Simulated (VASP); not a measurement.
Wanted: the native input for a VASP 6.6.1 run.

```
Task                   : single point
Functional             : PBE
Potentials or basis    : VASP PAW PBE potentials, release 64 (V_sv, B, N)
Cutoff                 : 520 eV
k mesh                 : 8 × 6 × 4
Occupations            : gaussian, width 0.2 eV
Spin                   : no spin polarisation
Dipole correction      : no
Further INCAR settings : ALGO = Normal; EDIFF = 1e-07; NBANDS = 44
```

The structure of V2BN lies in POSCAR:

```
V2BN
1.0
   -0.0003163591      0.0017464128     -2.9270467711
    0.0061235147     -3.7814092752      0.0020765576
   -7.5588492457      0.0122978333     -0.0006712014
V B N
4 2 2
Direct
   -0.0002138430      0.9999913098      0.7499984841
    0.0002083999      1.0000041490      0.2499983783
   -0.0000058332      0.4999975094      1.0000008018
    0.0000111672      0.5000000728      0.5000021537
    0.4998856577      0.4999974857      0.7500023474
    0.5001219372      0.5000134492      0.2499992434
   -0.0000045524      0.9999992981      0.4999992451
   -0.0000029332      0.9999967261     -0.0000006538
```

These files were run (other wordings do the same):

INCAR

```
PREC = Accurate
ENCUT = 520
EDIFF = 1E-7
ISMEAR = 0
SIGMA = 0.2
LREAL = False
LASPH = True
NELM = 80
ALGO = Normal
ISIF = 2
LWAVE = False
LCHARG = False
GGA = PE
NBANDS = 44
```

KPOINTS

```
regular mesh
0
Gamma
  8 6 4
```

Potentials or basis: VASP PAW PBE potentials, release 64 (V_sv, B, N).

Run with:

```console
$ cat potpaw_PBE.64/V_sv/POTCAR potpaw_PBE.64/B/POTCAR potpaw_PBE.64/N/POTCAR > POTCAR
$ mpirun -np 1 vasp_std > vasp.out
```

It gave:

- Pressure: 0.6 GPa
- Band gap on the k mesh: zero (bands 34 and 35 overlap by 0.69 eV)

Caveat: the run has no spin polarisation.

Wall time 2.8 min on 1 thread of Intel(R) Xeon(R) 6975P-C (Granite Rapids) (shared host), peak memory 0.39 GiB.
